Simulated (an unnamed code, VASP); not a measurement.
# Be in VASP and in the unnamed code

```
CELL_PARAMETERS angstrom
2.26265 0.00000 0.00000
-1.13132 1.95951 0.00000
0.00000 0.00000 3.56664
ATOMIC_POSITIONS crystal
Be 0.33333 0.66667 0.25000
Be 0.66667 0.33333 0.75000
```

Alike in both runs: functional PBE; k mesh 21 × 21 × 12; occupations gaussian, width 0.1 eV; no spin polarisation.

The unnamed code relaxed the structure, and its values are those at the end. VASP's run is a single point on that final structure, the one shown.

|  | VASP | unnamed code |
| --- | --- | --- |
| version | VASP 6.6.1 | unnamed code |
| potentials or method | VASP PAW PBE potentials, release 64 (Be) | scalar-relativistic, plane waves, PAW |
| plane-wave cutoff (eV) | 520 | 420 |
| valence electrons in the cell | 4 | 4 |

```tsv
	VASP	unnamed code	unnamed code less VASP
gap on the k mesh at the Fermi level (eV)	none	none	-
pressure (GPa)	0.2	0.0	-0.16
```

A gap of «none» marks a metal or a gap that the smearing closes.

Time and hardware:

|  | VASP | unnamed code |
| --- | --- | --- |
| wall time | not given | 14 s |
| run on | 1 core | 1 thread |
| processor | Intel Xeon Platinum 8559C (Emerald Rapids) | AMD EPYC 7R32 (Zen 2) |
| launch command | `mpirun -np 1 vasp_std > vasp.out` | `dft run input.yaml --threads 1 --pin off --max-ram 2560MiB --backend cpu --events-out ev --progress --plain --runs-dir out` |

Each run was timed once on a host shared with other jobs, which can slow it. The unnamed code's time covers its whole relaxation, of 7 steps. The unnamed code was a development build.
